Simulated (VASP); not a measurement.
Runs of VASP 6.6.1 on Cr. The structure is that of space group P6_3/mmc (No. 194), or close to it. The cells are those of the table. This isn't the form of Cr at room conditions, which is bcc.

| task | spin | cell | k mesh | cutoff (eV) | gap on the mesh (eV) | pressure (GPa) | moment (μB) |
| --- | --- | --- | --- | --- | --- | --- | --- |
| single point | off | a = 2.462, b = 2.462, c = 4.402 Å, angles 90.0, 90.0, 120.0°, 2 atoms | 21 × 21 × 10 | 520 | none | (a) | - |
| single point | off | a = 2.529, b = 2.529, c = 4.562 Å, angles 90.0, 90.0, 120.0°, 2 atoms | 21 × 21 × 10 | 520 | none | (b) | - |
| relaxation of shape and atoms at fixed volume | off | relaxed from a = 2.388, b = 2.388, c = 4.246 Å, angles 90.0, 90.0, 120.0°, 2 atoms | 21 × 21 × 10 | 600 | none | 38.6 | - |
| relaxation of cell and atoms | collinear, ferromagnetic start | relaxed from a = 2.714, b = 2.714, c = 4.410 Å, angles 90.0, 90.0, 120.0°, 2 atoms | 9 × 9 × 4 | 600 | none | -0.2 | 0.00 |
| single point | off | a = 2.556, b = 2.556, c = 4.632 Å, angles 90.0, 90.0, 120.0°, 2 atoms | 21 × 21 × 10 | 520 | none | -18.5 | - |
| single point | off | a = 2.507, b = 2.507, c = 4.509 Å, angles 90.0, 90.0, 120.0°, 2 atoms | 21 × 21 × 10 | 520 | none | -6.9 | - |
| single point | off | a = 2.390, b = 2.390, c = 4.239 Å, angles 90.0, 90.0, 120.0°, 2 atoms | 21 × 21 × 10 | 520 | none | 38.6 | - |
| single point | collinear, ferromagnetic start | a = 2.488, b = 2.488, c = 4.441 Å, angles 90.0, 90.0, 120.0°, 2 atoms | 9 × 9 × 4 | 520 | none | -0.4 | 0.00 |

Alike in all rows: level PBE; potentials or basis VASP PAW PBE potentials, release 64 (Cr_pv); smearing gaussian 0.1 eV.

Problem. Estimate the missing entries.

Solution. (a) 7.2; (b) -12.4.

Caveats: the cell stands under tension (at least some runs); the cell stands under pressure (at least some runs); the moments typed at the start vanished in this run (at least some runs); an empty level that is flat over the whole mesh can mark a ghost state of the potentials, or a narrow d or f band (at least some runs).

A gap of «none» marks levels without a gap at the run's occupations.

Wall time of the runs with 2 atoms in the input: PBE single point (6 runs), 42 s to 2.6 min each; PBE cell relaxation (2 runs), 4.8 to 5 min each. They ran on one MPI rank of Intel Xeon 6975P-C (Granite Rapids). Launch command: `mpirun -np 1 vasp_std > vasp.out`. The times give a sense of scale, and aren't a controlled comparison. The machines were shared with other jobs.
